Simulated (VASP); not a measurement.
Input of a VASP 6.6.1 run:

Contents of INCAR:

```
PREC     = Accurate       # precision mode
ENCUT    = 600            # plane-wave cutoff, eV
EDIFF    = 1E-6           # SCF threshold, eV
ISMEAR   = -1             # smearing method
SIGMA    = 0.02           # smearing width, eV
LREAL    = F              # projectors in reciprocal space
LASPH    = T              # aspherical terms in the spheres
NELM     = 120            # most SCF steps
ALGO     = Normal         # electronic algorithm
ISIF     = 2              # what is computed and relaxed
LWAVE    = F              # write WAVECAR
LCHARG   = T              # write CHGCAR
GGA      = CA             # functional
LELF     = T              # ELF
LVHAR    = T            
NBANDS   = 16             # bands
GGA_COMPAT= F
```

The input KPOINTS:

```
Automatic mesh
0
Gamma
  6 6 6
```

File POSCAR:

```
MgSiSb2
1.0
    2.1586461045      1.2462949095      7.3054209344
   -2.1586461045      1.2462949095      7.3054209344
    0.0000000000     -2.4925898191      7.3054209344
Mg Si Sb
1 1 2
Direct
    1.0023861626      0.0023861626      0.0023861626
    0.4940749877      0.4940749877      0.4940749877
    0.3803720063      0.3803720063      0.3803720063
    0.8731668434      0.8731668434      0.8731668434
```

Potentials or basis: VASP PAW LDA potentials, release 64 (Mg, Si, Sb).

Run with:

```sh
$ cat potpaw_LDA.64/Mg/POTCAR potpaw_LDA.64/Si/POTCAR potpaw_LDA.64/Sb/POTCAR > POTCAR
$ mpirun -np 1 vasp_std > vasp.out
```

Question: Predict the band gap on the k mesh.

Answer: Zero (bands 8 and 9 overlap by 0.58 eV).

Question: Predict the largest force.

Answer: 0.055 eV/Å.

Question: Estimate the pressure.

Answer: 0.2 GPa.

Forces in eV/Å, atoms in the order of the input:
```
Mg   0.000  0.000 -0.028
Si   0.000  0.000  0.053
Sb   0.000  0.000 -0.055
Sb   0.000  0.000  0.030
```

Caveat: spin-orbit coupling is left out, which moves the levels of the heavy elements.

Time and hardware: the LDA single point behind this (4 atoms in its input) took 1.7 min on one MPI rank of Intel Xeon 6975P-C (Granite Rapids). The host was shared, so the time is rough.
